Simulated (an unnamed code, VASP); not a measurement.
BaS: VASP beside the unnamed code

The input INCAR:

```
SYSTEM = BaS
ALGO = Normal
EDIFF = 1E-8
ENCUT = 520
GGA = PE
ISIF = 2
ISMEAR = -1
LASPH = .True.
LCHARG = .False.
LEFG = .True.
LREAL = .False.
LWAVE = .False.
NBANDS = 15
NELM = 60
PREC = Accurate
SIGMA = 0.02
```

File KPOINTS:

```
k-points
0
Gamma
  8 8 8
  0 0 0
```

POSCAR

```
BaS
1.0
    0.0000000000      3.1396081846      3.1396081846
    3.1396081846      0.0000000000      3.1396081846
    3.1396081846      3.1396081846      0.0000000000
Ba S
1 1
Direct
    0.0000000000      0.0000000000      0.0000000000
    0.5000000000      0.5000000000      0.5000000000
```

Input for the unnamed code:

```yaml
crystal:
  lattice:
    - [0.0, 3.1396081846, 3.1396081846]
    - [3.1396081846, 0.0, 3.1396081846]
    - [3.1396081846, 3.1396081846, 0.0]
  atoms:
    - { symbol: Ba, position: [0.0, 0.0, 0.0] }
    - { symbol: S, position: [0.5, 0.5, 0.5] }
kpoints:
  mp_grid: { grid: [8, 8, 8] }
scf:
  occupations: { method: fermi_dirac, width: 0.02 }
hamiltonian:
  xc: pbe
  pseudopotentials: { kind: all_electron, datasets: crystal }
output:
  forces: true
  stress: true
  eigenvalues: true
  efg: { contact_densities: true }
```

Change from the starting cell: volume scaled by 0.95, crystal datasets.

Alike in both runs: task electric field gradients; functional PBE; k mesh 8 × 8 × 8; occupations fermi-dirac, width 0.02 eV; no spin polarisation.

```csv
,VASP,unnamed code
version,VASP 6.6.1,unnamed code
potentials or method,"VASP PAW PBE potentials, release 64 (Ba_sv, S), cutoff 520 eV","all-electron PAW with datasets made for the crystal, scalar-relativistic"
```

|  | VASP | unnamed code | unnamed code less VASP |
| --- | --- | --- | --- |
| gap on the k mesh at the Fermi level (eV) | 2.01 | 2.12 | +0.111 |
| pressure (GPa) | 4.2 | 3.4 | -0.72 |

The unnamed code ran all-electron here, and VASP with PAW potentials.

Neither program's run includes spin-orbit coupling.

Time and hardware:

- unnamed code: 4.8 s of wall time on 1 thread of an Intel Xeon Platinum 8488C (Sapphire Rapids), started by `dft run input.yaml --threads 1 --pin off --max-ram 3072MiB --backend cpu --events-out ev --progress --plain --runs-dir out`.

Each time is that of a single run on a host shared with other jobs, which can slow it. A time includes anything else that the run computed. The unnamed code was a development build. These times show the scale of the cost.
